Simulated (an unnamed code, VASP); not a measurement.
## One calculation of GaN, two programs

```xyz
4
Lattice="3.1800 0.0000 0.0000 -1.5900 2.7540 0.0000 0.0000 0.0000 5.1660" Properties=species:S:1:pos:R:3 pbc="T T T"
Ga    0.0000    1.8360    0.0000
Ga    1.5900    0.9180    2.5830
N     0.0000    1.8360    1.9373
N     1.5900    0.9180    4.5203
```

Alike in both runs: task relaxation of cell and atoms; functional PBEsol; k mesh 12 × 12 × 4; no spin polarisation.

|  | VASP | unnamed code |
| --- | --- | --- |
| version | VASP 6.6.1 | unnamed code |
| potentials or method | VASP PAW PBE potentials, release 64 (Ga_d, N), cutoff 600 eV | plane waves, PAW |
| occupations | gaussian, width 0.01 eV | fixed |
| valence electrons in the cell | 36 | 36 |

The unnamed code gave:

```
relaxed volume (Å³/atom)                                                      : 11.37
relaxed length of the cell vector where the two differ most in proportion (Å) : 3.182
```

**Question.** Which values does VASP return?

**Answer.** Relaxed volume (Å³/atom): 11.35; relaxed length of the cell vector where the two differ most in proportion (Å): 3.180.

VASP's potentials were made for PBE, not for PBEsol.
